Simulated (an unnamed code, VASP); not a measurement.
Si53W in VASP and in the unnamed code

```xyz
54
Lattice="0.0000 8.1407 8.1407 8.1407 0.0000 8.1407 8.1407 8.1407 0.0000" Properties=species:S:1:pos:R:3 pbc="T T T"
W     4.0707    4.0703    4.0704
Si    6.7918    6.7916    4.0951
Si    9.4887    9.4883    4.0947
Si    6.7924    4.0928    6.7935
Si    9.4984    6.7827    6.7844
Si   12.1882    9.4892    6.7929
Si    9.4886    4.0929    9.4902
Si   12.1876    6.7924    9.4900
Si   14.9238    9.4969    9.4993
Si    4.0932    6.7921    6.7936
Si    6.7832    9.4981    6.7844
Si    9.4893   12.1880    6.7932
Si    6.7840    6.7839    9.4981
Si    9.4974    9.4974    9.4985
Si   12.2112   12.2108    9.5011
Si    9.4894    6.7914   12.1893
Si   12.2103    9.5002   12.2121
Si   14.9216   12.2113   12.2118
Si    4.0930    9.4888    9.4905
Si    6.7919   12.1876    9.4905
Si    9.4970   14.9236    9.4996
Si    6.7924    9.4884   12.1894
Si    9.5004   12.2101   12.2120
Si   12.2117   14.9213   12.2117
Si    9.4968    9.4960   14.9269
Si   12.2108   12.2105   14.9229
Si   14.9247   14.9241   14.9265
Si    2.6674    2.6676    2.6693
Si    5.4726    5.4733    2.6681
Si    8.1400    8.1399    2.7222
Si    5.4728    2.6682    5.4733
Si    8.1479    5.4250    5.4268
Si   10.8560    8.1332    5.4265
Si    8.1401    2.7196    8.1423
Si   10.8558    5.4249    8.1351
Si   13.5607    8.1409    8.1415
Si    2.6688    5.4718    5.4739
Si    5.4253    8.1476    5.4270
Si    8.1337   10.8558    5.4265
Si    5.4260    5.4257    8.1485
Si    8.1410    8.1407    8.1405
Si   10.8555   10.8553    8.1485
Si    8.1335    5.4262   10.8563
Si   10.8549    8.1475   10.8566
Si   13.5670   10.8546   10.8559
Si    2.7202    8.1398    8.1429
Si    5.4253   10.8553    8.1352
Si    8.1407   13.5603    8.1422
Si    5.4264    8.1334   10.8564
Si    8.1475   10.8548   10.8567
Si   10.8549   13.5667   10.8560
Si    8.1408    8.1396   13.5620
Si   10.8537   10.8534   13.5695
Si   13.5677   13.5674   13.5688
```

Alike in both runs: task single point; functional PBE; k mesh 1 × 1 × 1; occupations gaussian, width 0.05 eV; collinear spin.

|  | VASP | unnamed code |
| --- | --- | --- |
| version | VASP 6.6.1 | unnamed code |
| potentials or method | VASP PAW PBE potentials, release 64 (W_sv, Si) | scalar-relativistic, plane waves, PAW |
| plane-wave cutoff (eV) | 520 | 420 |
| valence electrons in the cell | 226 | 226 |

|  | VASP | unnamed code | unnamed code less VASP |
| --- | --- | --- | --- |
| gap on the k mesh at the Fermi level (eV) | 0.37 | 0.37 | -0.002 |
| rms of the force components (eV/Å) | 0.004 | 0.002 | -0.0014 |
| net moment per atom (μB) | 0.04 | 0.04 | 0.000 |
| size of the moment on the site where the two differ most (μB) | 1.10 | 0.83 | -0.275 |

Site moments also hang on the region over which each program counts them. Atom by atom the forces differ by 0.002 eV/Å (rms over components). With one functional, cell and mesh, what is left measures potentials, basis and numerics. The unnamed code's warnings: moment headroom below auto, stability check not made.

Neither program's run includes spin-orbit coupling.

Time and hardware:

- unnamed code: 16 s of wall time on 4 threads of an Intel Xeon Platinum 8375C (Ice Lake), started by `dft run input.yaml --threads 4 --pin off --max-ram 10240MiB --backend cpu --events-out ev --progress --plain --runs-dir out`.

Each run was timed once on a shared host, so it is rough. A run may also have computed things that aren't shown. The unnamed code was a development build. These times show the scale of the cost.
